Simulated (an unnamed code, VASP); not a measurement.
# InP in VASP and in the unnamed code

```xyz
2
Lattice="4.2780 0.0000 0.0000 -2.1390 3.7049 0.0000 0.0000 0.0000 28.0000" Properties=species:S:1:pos:R:3 pbc="T T T"
In    0.0000    2.4699   14.2145
P     2.1390    1.2350   13.7855
```

Alike in both runs: task single point; functional LDA; k mesh 9 × 9 × 1; occupations gaussian, width 0.02 eV; no spin polarisation.

```csv
,VASP,unnamed code
version,VASP 6.6.1,unnamed code
potentials or method,"VASP PAW LDA potentials, release 64 (In_d, P), cutoff 400 eV","scalar-relativistic, plane waves, PAW"
valence electrons in the cell,18,18
```

|  | VASP | unnamed code | unnamed code less VASP |
| --- | --- | --- | --- |
| gap on the k mesh at the Fermi level (eV) | 0.53 | 0.49 | -0.034 |
| least direct gap on the mesh (eV) | 0.92 | 0.89 | -0.023 |
| rms of the force components (eV/Å) | 0.062 | 0.059 | -0.0032 |

LDA's correlation is that of Perdew and Zunger in VASP and of Perdew and Wang (1992) in the unnamed code. Atom by atom the forces differ by 0.003 eV/Å (rms over components).

Cost of the runs:

|  | VASP | unnamed code |
| --- | --- | --- |
| wall time | not given | 7.8 s |
| run on | 1 core | 1 thread |
| processor | AMD EPYC 7R43 (Zen 3) | Arm Neoverse V2 |
| launch command | `mpirun -np 1 vasp_std > vasp.out` | `dft run input.yaml --threads 1 --pin off --max-ram 3072MiB --backend cpu --events-out ev --progress --plain --runs-dir out` |

Each run was timed once on a host shared with other jobs, which can slow it. A time includes anything else that the run computed. The unnamed code was a development build. These times show the scale of the cost.
